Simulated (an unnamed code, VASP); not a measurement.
# Two plane-wave programs on NbC2

```
CELL_PARAMETERS angstrom
3.20640 0.00000 0.00000
-1.60320 2.77682 0.00000
0.00000 0.00000 3.07119
ATOMIC_POSITIONS crystal
Nb 0.00000 0.00000 0.00000
C 0.33333 0.66667 0.50000
C 0.66667 0.33333 0.50000
```

Alike in both runs: task relaxation of cell and atoms; functional PBE; k mesh 15 × 15 × 14; occupations gaussian, width 0.1 eV; no spin polarisation.

|  | VASP | unnamed code |
| --- | --- | --- |
| version | VASP 6.6.1 | unnamed code |
| potentials or method | VASP PAW PBE potentials, release 64 (Nb_sv, C), cutoff 600 eV | scalar-relativistic, plane waves, PAW |
| valence electrons in the cell | 21 | 21 |

|  | VASP | unnamed code | unnamed code less VASP |
| --- | --- | --- | --- |
| gap on the k mesh at the Fermi level, each at its own relaxed structure (eV) | none | none | - |
| relaxed volume (Å³/atom) | 9.05 | 9.07 | +0.017 |
| relaxed length of the cell vector where the two differ most (Å) | 3.178 | 3.181 | +0.0024 |

A gap of «none» marks a metal or a gap that the smearing closes.

Noted on VASP's run: too few bands were computed for a metal, which touches its energy and stress.
